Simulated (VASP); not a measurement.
Here is a VASP 6.6.1 calculation.

INCAR

```
SYSTEM = MnCuO2
PREC     = Accurate       ! precision mode
ENCUT    = 520            ! plane-wave cutoff, eV
EDIFF    = 1E-8           ! SCF threshold, eV
ISMEAR   = -1             ! smearing method
SIGMA    = 0.02           ! smearing width, eV
LREAL    = .FALSE.        ! projectors in reciprocal space
LASPH    = .TRUE.         ! aspherical terms in the spheres
NELM     = 200            ! most SCF steps
ALGO     = Normal         ! electronic algorithm
ISIF     = 2              ! what is computed and relaxed
LWAVE    = .FALSE.        ! write WAVECAR
LCHARG   = .FALSE.        ! write CHGCAR
ISPIN    = 2              ! spin polarisation
MAGMOM   = 5 1 0 0        ! initial moments
LORBIT   = 11             ! projections on sites
LMAXMIX  = 4              ! l up to which the mixer works
LDAU     = .TRUE.         ! DFT+U
LDAUTYPE = 2            
LDAUL    = 2 2 -1         ! shell
LDAUU    = 3.9 4 0        ! U, eV
LDAUJ    = 0 0 0        
LDAUPRINT= 1            
GGA      = CA             ! functional
LEFG     = .TRUE.       
NBANDS   = 30             ! bands
GGA_COMPAT= .FALSE.
```

KPOINTS

```
Automatic mesh
0
G
  9 9 4
  0 0 0
```

Contents of POSCAR:

```
MnCuO2
1.0
    2.7876207775     -1.4463831600      0.0000000000
    2.7876207775      1.4463831600      0.0000000000
   -1.4182248592      0.0000000000      5.7007968161
Mn Cu O
1 1 2
Direct
    0.0000000000      0.0000000000      0.0000000000
    0.5000000000      0.5000000000      0.5000000000
    0.5969391973      0.5969391973      0.8214821618
    0.4030608027      0.4030608027      0.1785178382
```

Potentials or basis: VASP PAW LDA potentials, release 64 (Mn_pv, Cu, O).

The run is started by

```sh
$ cat potpaw_LDA.64/Mn_pv/POTCAR potpaw_LDA.64/Cu/POTCAR potpaw_LDA.64/O/POTCAR > POTCAR
$ mpirun -np 1 vasp_std > vasp.out
```

(1) Estimate the site moments.

(2) Estimate the largest force.

(3) What does it give for the net moment?

(4) Predict the band gap on the k mesh.

Results:

(1) Mn +3.83; Cu +0.01; O +0.01 μB.

(2) 0.406 eV/Å.

(3) 4.00 μB per cell.

(4) 0.41 eV (least direct gap 1.23 eV).

Caveat: semilocal functionals underestimate gaps, and a narrow one can read as zero; without QUAD_EFG the Cq values of the log hold for a quadrupole moment of 1 mb, not for the nuclei.

Run time: the VASP run behind this (4 atoms in its input) needed 6.2 min on one MPI rank of Intel Xeon 8259CL. The host was shared, so the time is rough.
